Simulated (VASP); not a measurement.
A run of VASP 6.6.1 is set up as follows.

INCAR

```
PREC = Accurate
ENCUT = 600
EDIFF = 1E-8
ISMEAR = -1
SIGMA = 0.15
LREAL = F
LASPH = T
NELM = 80
ALGO = Normal
ISIF = 3
LWAVE = F
LCHARG = F
IBRION = 6
NFREE = 2
POTIM = 0.015
NSW = 1
```

File KPOINTS:

```
Automatic mesh
0
Gamma
  18 18 18
```

Contents of POSCAR:

```
SiC
1.0
    0.0000000000      2.0645000000      2.0645000000
    2.0645000000      0.0000000000      2.0645000000
    2.0645000000      2.0645000000      0.0000000000
C Si
1 1
Direct
    0.0000000000      0.0000000000      0.0000000000
    0.5000000000      0.5000000000      0.5000000000
```

Potentials or basis: VASP PAW LDA potentials, release 64 (C, Si).

Launch:

```bash
$ cat potpaw_LDA.64/C/POTCAR potpaw_LDA.64/Si/POTCAR > POTCAR
$ mpirun -np 1 vasp_std > vasp.out
```

Question: What does it give for the elastic constants C11, C12, C44?

Answer: 262, 134, 271 GPa.

Question: Estimate the Voigt bulk modulus.

Answer: 177 GPa.

Question: Predict the highest phonon frequency at Γ, LO-TO splitting left out.

Answer: 278 cm⁻¹.

Clamped-ion elastic tensor (GPa):
```
262 134 134   0   0   0
134 262 134   0   0   0
134 134 262   0   0   0
  0   0   0 271   0   0
  0   0   0   0 271   0
  0   0   0   0   0 271
```

Note on the elastic constants: the cell is under a tension of 19.0 GPa (a pressure of −19.0 GPa), the mean of the first three numbers on OUTCAR's first "in kB" line. With IBRION = 6, VASP's tables follow a convention in which the nine constants of the upper-left block (C11, C12, …, C33) lack the cell's pressure, while stability, moduli and sound speeds follow from the slopes of stress against strain, which include it. So 19.0 GPa was taken from those nine, and the others, such as C44, are unchanged. That makes C11 262 GPa in place of 281, and the Voigt bulk modulus 177 GPa in place of 196.

Caveat: the cell is under stress, which shifts elastic constants.

Cost: the LDA elastic-constant run behind this (2 atoms in its input) took 33 min on one MPI rank of virtual AMD Turin. The host was shared with other jobs, which can slow a run.
